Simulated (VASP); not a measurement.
# Li (P6_3/mmc) in VASP: notebook

Runs on Li. Level: LDA. Tasks: relaxation of cell and atoms.

All numbers are computed with VASP 6.6.1; they aren't measurements. Logs are shortened: lines on timing, memory, paths and dates and some standing lists are left out, and cuts for length are marked.

**1. The cell of the first run**

Symmetry: P6_3/mmc, No. 194, hexagonal system. Conventional cell: a = 2.764 Å, b = 2.764 Å, c = 4.477 Å, α = 90.00°, β = 90.00°, γ = 120.00°. Li (site symmetry -6m2) has 12 Li at 2.75 to 2.76 Å within 3.6 Å.

This isn't the form of Li at room conditions, which is bcc.

**2. Relaxation of cell and atoms, LDA, target pressure 5.6 GPa, at which the enthalpy is minimised**

The input, INCAR:

```
PREC = Accurate
ENCUT = 600
EDIFF = 1E-7
ISMEAR = -1
SIGMA = 0.08
LREAL = F
LASPH = T
NELM = 60
ALGO = Normal
ISIF = 3
LWAVE = F
LCHARG = F
IBRION = 2
NSW = 60
EDIFFG = -0.005
PSTRESS = 56.0
```

The input, KPOINTS:

```
regular mesh
0
Gamma
  16 16 9
```

The input, POSCAR:

```
Li
1.0
    2.7637395234      0.0000000000      0.0000000000
   -1.3818697617      2.3934686367      0.0000000000
    0.0000000000      0.0000000000      4.4772580280
Li
2
Direct
    0.3333333333      0.6666666667      0.2500000000
    0.6666666667      0.3333333333      0.7500000000
```

Potentials or basis: VASP PAW LDA potentials, release 64 (Li_sv).

Command:

```console
$ cat potpaw_LDA.64/Li_sv/POTCAR > POTCAR
$ mpirun -np 1 vasp_std > vasp.out
```

OUTCAR:

```text
PREC = Accurate
   ENCUT = 600
   EDIFF = 1E-7
   ISMEAR = -1
   LREAL = F
   LASPH = T
   NELM = 60
   ISIF = 3
   IBRION = 2
   NSW = 60
   EDIFFG = -0.005
   PSTRESS = 56.0

 ion  position               nearest neighbor table
   1  0.333  0.667  0.250-
   2  0.667  0.333  0.750-

  LATTYP: Found a hexagonal cell.
 ALAT       =     2.7637395234
 C/A-ratio  =     1.6200000000

  Lattice vectors:

 A1 = (   2.7637395234,   0.0000000000,   0.0000000000)
 A2 = (  -1.3818697617,   2.3934686367,   0.0000000000)
 A3 = (   0.0000000000,   0.0000000000,   4.4772580280)

Analysis of symmetry for initial positions (statically):
=====================================================================
 Subroutine PRICEL returns:
 Original cell was already a primitive cell.

 Routine SETGRP: Setting up the symmetry group for a
 hexagonal supercell.

 Subroutine GETGRP returns: Found 24 space group operations
 (whereof 12 operations were pure point group operations)
 out of a pool of 24 trial point group operations.

The static configuration has the point symmetry D_3d.
 The point group associated with its full space group is D_6h.

Analysis of symmetry for dynamics (positions and initial velocities):
=====================================================================
 Subroutine PRICEL returns:
 Original cell was already a primitive cell.

 Routine SETGRP: Setting up the symmetry group for a
 hexagonal supercell.

 Subroutine GETGRP returns: Found 24 space group operations
 (whereof 12 operations were pure point group operations)
 out of a pool of 24 trial point group operations.

The dynamic configuration has the point symmetry D_3d.
 The point group associated with its full space group is D_6h.

 Subroutine INISYM returns: Found 24 space group operations
 (whereof 12 operations are pure point group operations),
 and found     1 'primitive' translations

----------------------------------------------------------------------------------------

                                     Primitive cell

  volume of cell :      29.6167

  direct lattice vectors                    reciprocal lattice vectors
     2.763739523  0.000000000  0.000000000     0.361828599  0.208901839  0.000000000
    -1.381869762  2.393468637  0.000000000     0.000000000  0.417803678  0.000000000
     0.000000000  0.000000000  4.477258028     0.000000000  0.000000000  0.223350987

  length of vectors
     2.763739523  2.763739523  4.477258028     0.417803678  0.417803678  0.223350987

  position of ions in fractional coordinates (direct lattice)
     0.333333333  0.666666667  0.250000000
     0.666666667  0.333333333  0.750000000

  ion indices of the primitive-cell ions
   primitive index   ion index
                 1           1
                 2           2

----------------------------------------------------------------------------------------

 KPOINTS: regular mesh

Automatic generation of k-mesh.
 Grid dimensions read from file:
 generate k-points for:   16   16    9

 Generating k-lattice:

  Cartesian coordinates                     Fractional coordinates (reciprocal lattice)
     0.022614287  0.013056365  0.000000000     0.062500000  0.000000000  0.000000000
     0.000000000  0.026112730  0.000000000     0.000000000  0.062500000  0.000000000
     0.000000000  0.000000000  0.024816776     0.000000000  0.000000000  0.111111111

  Length of vectors
     0.026112730  0.026112730  0.024816776

  Shift w.r.t. Gamma in fractional coordinates (k-lattice)
     0.000000000  0.000000000  0.000000000

 Subroutine IBZKPT returns following result:
 ===========================================

 Found    150 irreducible k-points:

 Following reciprocal coordinates:
            Coordinates               Weight
  0.000000  0.000000  0.000000      1.000000
  0.062500  0.000000  0.000000      6.000000
  0.125000  0.000000  0.000000      6.000000
  0.187500 -0.000000  0.000000      6.000000
  0.250000  0.000000  0.000000      6.000000
  0.312500  0.000000  0.000000      6.000000
[... 16 lines left out ...]
  0.187500  0.187500  0.000000      6.000000
  0.250000  0.187500  0.000000     12.000000
 [... further k-points ...]
   k-points           NKPTS =    150   k-points in BZ     NKDIM =    150   number of bands    NBANDS=      7
   number of dos      NEDOS =    301   number of ions     NIONS =      2
   total plane-waves  NPLWV =  20736
   dimension x,y,z NGX =    24 NGY =   24 NGZ =   36
   dimension x,y,z NGXF=    48 NGYF=   48 NGZF=   72
   ions per type =               2
   NGX,Y,Z   is equivalent  to a cutoff of  14.44, 14.44, 13.37 a.u.
   NGXF,Y,Z  is equivalent  to a cutoff of  28.87, 28.87, 26.73 a.u.
 SYSTEM =  unknown system
   PREC   = accura    normal or accurate (medium, high low for compatibility)
   ISTART =      0    job   : 0-new  1-cont  2-samecut
   ICHARG =      2    charge: 1-file 2-atom 10-const
   ISPIN  =      1    spin polarized calculation?
   LNONCOLLINEAR =      F non collinear calculations
   LSORBIT =      F    spin-orbit coupling
   LASPH  =      T    aspherical Exc in radial PAW
   ENCUT  =  600.0 eV  44.10 Ry    6.64 a.u.   5.52  5.52  8.94*2*pi/ulx,y,z
   NELM   =     60;   NELMIN=  2; NELMDL= -5     # of ELM steps
   EDIFF  = 0.1E-06   stopping-criterion for ELM
   LREAL  =      F    real-space projection
   EDIFFG = -.5E-02   stopping-criterion for IOM
   NSW    =     60    number of steps for IOM
   IBRION =      2    ionic relax: 0-MD 1-quasi-New 2-CG
   NFREE  =      1    steps in history (QN), initial steepest desc. (CG)
   ISIF   =      3    stress and relaxation
   ISYM   =      2    0-nonsym 1-usesym 2-fastsym
   POTIM  = 0.5000    time-step for ionic-motion
   TEBEG  =    0.0;   TEEND  =   0.0 temperature during run
   PSTRESS=   56.0 pullay stress
   NELECT =       6.0000    total number of electrons
   NUPDOWN=      -1.0000    fix difference up-down
   EMIN   =  10.00;   EMAX   =-10.00  energy-range for DOS
   EFERMI =   0.00;   METHOD = LEGACY
   ISMEAR =    -1;   SIGMA  =   0.08  broadening in eV -4-tet -1-fermi 0-gaus
   EFERMI_NEDOS =   21; number of points for ismear=-14 and -15
   IALGO  =     38    algorithm
   IMIX   =      4    mixing-type and parameters
     AMIX     =   0.40;   BMIX     =  1.00
     AMIX_MAG =   1.60;   BMIX_MAG =  1.00
  volume/ion in A,a.u.               =      14.81        99.93
  Fermi-wavevector in a.u.,A,eV,Ry     =   0.961493  1.816959 12.578169  0.924469
  Thomas-Fermi vector in A             =   2.090870
   LORBIT       =      0    0 simple, 1 ext, 2 COOP (PROOUT), +10 PAW based schemes
   GGA     = CA    functional components
   LHFCALC =     F    Hartree Fock is set to
   AEXX    =    0.0000 exact exchange contribution
   IVDW    =     0    specifies the selected vdW correction
   LEPSILON=     F    determine dielectric tensor
   LRPA    =     F    only Hartree local field effects (RPA)
 conjugate gradient relaxation of ions
 non-spin polarized calculation
  energy-cutoff  :      600.00
  volume of cell :       29.62
 maximum number of plane-waves:      1020
 NGX is ok and might be reduce to    24

--------------------------------------- Ionic step        1  -------------------------------------------

 number of electron       6.0000015 magnetization

 Free energy of the ion-electron system (eV)
  ---------------------------------------------------
  ext. energy  EPLUGINS =         0.00000000
  ---------------------------------------------------
  free energy    TOTEN  =        -3.98075557 eV

  energy without entropy =       -3.96409499  energy(sigma->0) =       -3.97242528

------------------------ aborting loop because EDIFF is reached ----------------------------------------

  FORCE on cell =-STRESS in cart. coord.  units (eV):
  Direction    XX          YY          ZZ          XY          YZ          ZX
  --------------------------------------------------------------------------------------
  -------------------------------------------------------------------------------------
  Total        0.9748405      0.9748405      1.0615502      0.0000000     -0.0000000      0.0000000
  in kB       52.7359979     52.7359979     57.4267402      0.0000000     -0.0000000      0.0000000
  external PRESSURE =      -1.7004214 kB  Pullay stress =      56.0000000 kB
[... 175 lines left out ...]
  enthalpy is  TOTEN    =        -2.9460706927 eV   P V=        1.0268027830

--------------------------------------- Ionic step        6  -------------------------------------------

 number of electron       6.0000017 magnetization

 Free energy of the ion-electron system (eV)
  ---------------------------------------------------
  ext. energy  EPLUGINS =         0.00000000
  ---------------------------------------------------
  free energy    TOTEN  =        -3.97494434 eV

  energy without entropy =       -3.95837420  energy(sigma->0) =       -3.96665927

 E-fermi :   1.6267     XC(G=0):  -8.0035

 val. band max:        1.6092849803   @ k =   0.2500   0.2500   0.3333
 cond. band min:       1.6378419030   @ k =   0.3125   0.1875   0.3333
 fundamental gap:      0.0285569228
 Fermi energy:         1.6266686117

 k-point     1 :       0.0000    0.0000    0.0000
  band No.  band energies     occupation
      1     -43.5094      2.00000
      2     -43.4430      2.00000
      3      -2.1972      2.00000
      4       1.3928      1.89798
      5       5.7837      0.00000
      6      17.0470      0.00000
      7      17.0470      0.00000
[... 221 lines left out ...]
 k-point    24 :       0.2500    0.1875    0.0000
  band No.  band energies     occupation
      1     -43.4510      2.00000
      2     -43.4213      2.00000
      3       0.3077      2.00000
      4       5.1387      0.00000
      5       5.4371      0.00000
      6       7.6806      0.00000
      7      10.5092      0.00000

 [... further k-points ...]

------------------------ aborting loop because EDIFF is reached ----------------------------------------

  FORCE on cell =-STRESS in cart. coord.  units (eV):
  Direction    XX          YY          ZZ          XY          YZ          ZX
  --------------------------------------------------------------------------------------
  -------------------------------------------------------------------------------------
  Total        1.0312734      1.0312734      1.0301440      0.0000000      0.0000000      0.0000000
  in kB       56.1326859     56.1326859     56.0712140      0.0000000      0.0000000      0.0000000
  external PRESSURE =       0.1121953 kB  Pullay stress =      56.0000000 kB
[... 17 lines left out ...]
  FREE ENERGIE OF THE ION-ELECTRON SYSTEM (eV)
  ---------------------------------------------------
  free  energy   TOTEN  =        -3.9749443388 eV

  energy  without entropy=       -3.9583741974  energy(sigma->0) =       -3.96665927

  enthalpy is  TOTEN    =        -2.9461086860 eV   P V=        1.0288356528

 reached required accuracy - stopping structural energy minimisation
```

Run time: 38 s. Hardware: 1 thread of Intel Xeon 6975P-C (Granite Rapids), shared host; peak memory 0.14 GiB.

Results:

```yaml
Free_energy: -3.9749 eV
Relaxed_volume: 14.72 Å³/atom
Relaxed_cell: a = 2.744 Å, b = 2.744 Å, c = 4.513 Å, α = 90.00°, β = 90.00°, γ = 120.00°
Space_group_after_relaxing_to_0.1_Å: P6_3/mmc (No. 194)
Energy_change_on_relaxing_the_run_minimises_the_enthalpy: +2.9 meV/atom
Ionic_steps: 6
Pressure_after_relaxing: 5.6 GPa
Band_gap_on_the_k_mesh: zero (bands 3 and 4 overlap by 4.48 eV)
```

Step by step:
| step | energy change (eV) | largest force (eV/Å) | pressure (GPa) | volume (Å³) |
| --- | --- | --- | --- | --- |
| 1 | 0.0000 | 0.0000 | 5.43 | 29.62 |
| 2 | 0.0022 | 0.0000 | 5.50 | 29.55 |
| 3 | 0.0075 | 0.0000 | 5.66 | 29.39 |
| 4 | 0.0096 | 0.0000 | 5.73 | 29.33 |
| 5 | 0.0079 | 0.0000 | 5.67 | 29.38 |
| 6 | 0.0058 | 0.0000 | 5.61 | 29.44 |

Final structure:
```yaml
crystal:
  lattice:
    - [2.74447, 0.00000, 0.00000]
    - [-1.37223, 2.37678, 0.00000]
    - [0.00000, 0.00000, 4.51254]
  atoms:
    - { symbol: Li, position: [0.33333, 0.66667, 0.25000] }
    - { symbol: Li, position: [0.66667, 0.33333, 0.75000] }
```

Levels at points of the mesh, in eV from the Fermi level:
```
           k point  band 1  band 2  band 3  band 4  band 5  band 6  band 7
(0.00, 0.00, 0.00)  -45.14  -45.07   -3.82   -0.23    4.16   15.42   15.42
(0.50, 0.00, 0.00)  -45.07  -45.05   -0.18    1.48    5.63    7.03    8.03
```

Caveat: the cutoff is under 1.25 times the usual one of these potentials, so pressure, stress and relaxed cells hold a basis-set (Pulay) error; the cell is relaxed towards a set pressure, so the run minimises the enthalpy, not the energy.

**3. Relaxation of cell and atoms, LDA, target pressure 5.6 GPa, at which the enthalpy is minimised**

The input, INCAR:

```
SYSTEM = Li
PREC     = Accurate       ! precision mode
ENCUT    = 600            ! plane-wave cutoff, eV
EDIFF    = 1E-6           ! SCF threshold, eV
ISMEAR   = -1             ! smearing method
SIGMA    = 0.08           ! smearing width, eV
LREAL    = .FALSE.        ! projectors in reciprocal space
LASPH    = .TRUE.         ! aspherical terms in the spheres
NELM     = 100            ! most SCF steps
ALGO     = Normal         ! electronic algorithm
ISIF     = 3              ! what is computed and relaxed
LWAVE    = .FALSE.        ! write WAVECAR
LCHARG   = .FALSE.        ! write CHGCAR
IBRION   = 2              ! ionic algorithm
NSW      = 32             ! ionic steps
EDIFFG   = -0.005         ! ionic threshold
PSTRESS  = 56.0
```

The input, KPOINTS:

```
Automatic mesh
0
G
  16 16 9
  0 0 0
```

The input, POSCAR:

```
Li
1.0
    2.7516554700      0.0000000000      0.0000000000
   -1.3758277350      2.3830035394      0.0000000000
    0.0000000000      0.0000000000      4.5213831814
Li
2
Direct
    0.3333333333      0.6666666667      0.2500000000
    0.6666666667      0.3333333333      0.7500000000
```

Potentials or basis: VASP PAW LDA potentials, release 64 (Li_sv).

Command:

```console
$ cat potpaw_LDA.64/Li_sv/POTCAR > POTCAR
$ mpirun -np 1 vasp_std > vasp.out
```

Wall time 19 s (1 thread of Intel Xeon 6975P-C (Granite Rapids), shared host); peak memory 0.14 GiB.

It converged, with:

| Item | Value |
| --- | --- |
| Free energy | -3.9756 eV |
| Relaxed volume | 14.73 Å³/atom |
| Relaxed cell | a = 2.746 Å, b = 2.746 Å, c = 4.511 Å, α = 90.00°, β = 90.00°, γ = 120.00° |
| Space group after relaxing (to 0.1 Å) | P6_3/mmc (No. 194) |
| Energy change on relaxing (the run minimises the enthalpy) | +3.4 meV/atom |
| Ionic steps | 3 |
| Pressure after relaxing | 5.6 GPa |
| Band gap on the k mesh | zero (bands 3 and 4 overlap by 4.47 eV) |

Step by step:
| step | energy change (eV) | largest force (eV/Å) | pressure (GPa) | volume (Å³) |
| --- | --- | --- | --- | --- |
| 1 | 0.0000 | 0.0000 | 5.39 | 29.65 |
| 2 | 0.0028 | 0.0000 | 5.48 | 29.56 |
| 3 | 0.0067 | 0.0000 | 5.60 | 29.45 |

Final structure:
```yaml
crystal:
  lattice:
    - [2.74559, 0.00000, 0.00000]
    - [-1.37280, 2.37775, 0.00000]
    - [0.00000, 0.00000, 4.51139]
  atoms:
    - { symbol: Li, position: [0.33333, 0.66667, 0.25000] }
    - { symbol: Li, position: [0.66667, 0.33333, 0.75000] }
```

Levels at points of the mesh, in eV from the Fermi level:
| k point | band 1 | band 2 | band 3 | band 4 | band 5 | band 6 | band 7 |
| --- | --- | --- | --- | --- | --- | --- | --- |
| (0.00, 0.00, 0.00) | -45.14 | -45.07 | -3.82 | -0.23 | 4.16 | 15.40 | 15.40 |
| (0.50, 0.00, 0.00) | -45.07 | -45.05 | -0.18 | 1.48 | 5.63 | 7.03 | 8.03 |

Caveat: the cutoff is under 1.25 times the usual one of these potentials, so pressure, stress and relaxed cells hold a basis-set (Pulay) error; the cell is relaxed towards a set pressure, so the run minimises the enthalpy, not the energy.

The gap in the log of VASP goes by the Fermi energy; the results here count the filled bands.